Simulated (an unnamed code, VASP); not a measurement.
**Two plane-wave programs on CdSe**

```
Cd Se
1.0
     2.83047    0.00000    0.00000
     0.00000    2.83047    0.00000
     0.00000    0.00000    6.08395
Cd Se
1 1
Direct
  0.00000 0.00000 0.00000
  0.00000 0.00000 0.50000
```

Alike in both runs: functional PBE; k mesh 20 × 20 × 10; occupations gaussian, width 0.1 eV; no spin polarisation.

The unnamed code relaxed the structure, and its values are those at the end. VASP's run is a single point on that final structure, the one shown.

```csv
,VASP,unnamed code
version,VASP 6.6.1,unnamed code
potentials or method,"VASP PAW PBE potentials, release 64 (Cd, Se)","scalar-relativistic, plane waves, PAW"
plane-wave cutoff (eV),520,420
valence electrons in the cell,18,36
```

```tsv
	VASP	unnamed code	unnamed code less VASP
gap on the k mesh at the Fermi level (eV)	none	none	-
pressure (GPa)	0.2	0.0	-0.19
```

A gap of «none» marks a metal or a gap that the smearing closes. The functional is the same, so the differences come from potentials, cutoffs and numerics. VASP's potentials hold 18 valence electrons a cell and the unnamed code's 36, so a difference there can come from the potentials and not from the codes.

How long it took:

|  | unnamed code | VASP |
| --- | --- | --- |
| wall time | 54 s | not given |
| run on | 1 thread | 1 core |
| processor | Intel Xeon Platinum 8488C (Sapphire Rapids) | Intel Xeon 6975P-C (Granite Rapids) |
| launch command | `dft run input.yaml --threads 1 --pin off --max-ram 2560MiB --backend cpu --events-out ev --progress --plain --runs-dir out` | `mpirun -np 1 vasp_std > vasp.out` |

Each time is that of a single run on a shared host, so it is rough. The unnamed code's time covers its whole relaxation, of 4 steps. The unnamed code was a development build. These times show the scale of the cost.
